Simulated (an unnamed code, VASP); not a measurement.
**Two plane-wave programs on CdF2**

The input POSCAR:

```
CdF2
1.0
    0.0000000000      2.6941776810      2.6941776810
    2.6941776810      0.0000000000      2.6941776810
    2.6941776810      2.6941776810      0.0000000000
Cd F
1 2
Direct
    0.0000000000      0.0000000000      0.0000000000
    0.2500000000      0.2500000000      0.2500000000
    0.7500000000      0.7500000000      0.7500000000
```

INCAR.step1

```
SYSTEM = CdF2
PREC     = Accurate       ! precision mode
ENCUT    = 520            ! plane-wave cutoff, eV
EDIFF    = 1E-5           ! SCF threshold, eV
ISMEAR   = 0              ! smearing method
SIGMA    = 0.01           ! smearing width, eV
LREAL    = .False.        ! projectors in reciprocal space
LASPH    = .True.         ! aspherical terms in the spheres
NELM     = 120            ! most SCF steps
ALGO     = Normal         ! electronic algorithm
ISIF     = 2              ! what is computed and relaxed
LWAVE    = .True.         ! write WAVECAR
LCHARG   = .False.        ! write CHGCAR
GGA      = PE             ! functional
NBANDS   = 24             ! bands
GGA_COMPAT= .False.
```

The input INCAR.step2:

```
SYSTEM = CdF2
PREC     = Accurate       ! precision mode
ENCUT    = 520            ! plane-wave cutoff, eV
EDIFF    = 1E-6           ! SCF threshold, eV
ISMEAR   = 0              ! smearing method
SIGMA    = 0.01           ! smearing width, eV
LREAL    = .False.        ! projectors in reciprocal space
LASPH    = .True.         ! aspherical terms in the spheres
NELM     = 120            ! most SCF steps
ALGO     = Normal         ! electronic algorithm
ISIF     = 2              ! what is computed and relaxed
LWAVE    = .False.        ! write WAVECAR
LCHARG   = .False.        ! write CHGCAR
GGA      = PE             ! functional
LHFCALC  = .True.         ! exact exchange
AEXX     = 0.4            ! exact-exchange fraction
HFSCREEN = 0.1            ! screening, 1/A
PRECFOCK = Normal       
ISTART   = 1            
NBANDS   = 24             ! bands
GGA_COMPAT= .False.
```

Contents of KPOINTS:

```
regular mesh
0
Gamma
  4 4 4
  0 0 0
```

Input for the unnamed code:

```yaml
crystal:
  lattice:
    - [0.0, 2.694177681, 2.694177681]
    - [2.694177681, 0.0, 2.694177681]
    - [2.694177681, 2.694177681, 0.0]
  atoms:
    - { symbol: Cd, position: [0.0, 0.0, 0.0] }
    - { symbol: F, position: [0.25, 0.25, 0.25] }
    - { symbol: F, position: [0.75, 0.75, 0.75] }
kpoints:
  mp_grid: { grid: [4, 4, 4] }
hamiltonian:
  xc: { exchange: pbe, correlation: pbe, exx: { coeff: 0.4, omega: 0.1 } }
scf:
  occupations: { method: fixed }
  n_extra_bands: 4
output:
  forces: true
  stress: true
  eigenvalues: true
```

Alike in both runs: task single point; functional PBE-based screened hybrid with a share of 0.4 of exact exchange and HFSCREEN = 0.1; k mesh 4 × 4 × 4; no spin polarisation.

|  | VASP | unnamed code |
| --- | --- | --- |
| version | VASP 6.6.1 | unnamed code |
| potentials or method | VASP PAW PBE potentials, release 64 (Cd_sv_GW, F) | plane waves |
| plane-wave cutoff (eV) | 520 | 420 |
| occupations | gaussian, width 0.01 eV | fixed |
| valence electrons in the cell | 34 | 34 |

```tsv
	VASP	unnamed code	unnamed code less VASP
gap on the k mesh at the Fermi level (eV)	7.15	7.16	+0.012
```

VASP's potentials were made for PBE, not for PBE-based screened hybrid. The unnamed code's warnings: stress exchange threshold loose, stress scf threshold loose.

The k mesh is coarse, so the values compare programs but aren't converged.

How long it took:

|  | unnamed code | VASP |
| --- | --- | --- |
| wall time | 7.4 s | not given |
| run on | 4 threads | 1 core |
| processor | Arm Neoverse N1 | Intel Xeon 6975P-C (Granite Rapids) |
| launch command | `dft run input.yaml --threads 4 --pin off --max-ram 3686MiB --backend cpu --events-out ev --progress --plain --runs-dir out` | `mpirun -np 1 vasp_std > vasp.out` |

Each time is that of a single run on a host shared with other jobs, which can slow it. A run may also have computed things that aren't shown. The unnamed code was a development build.
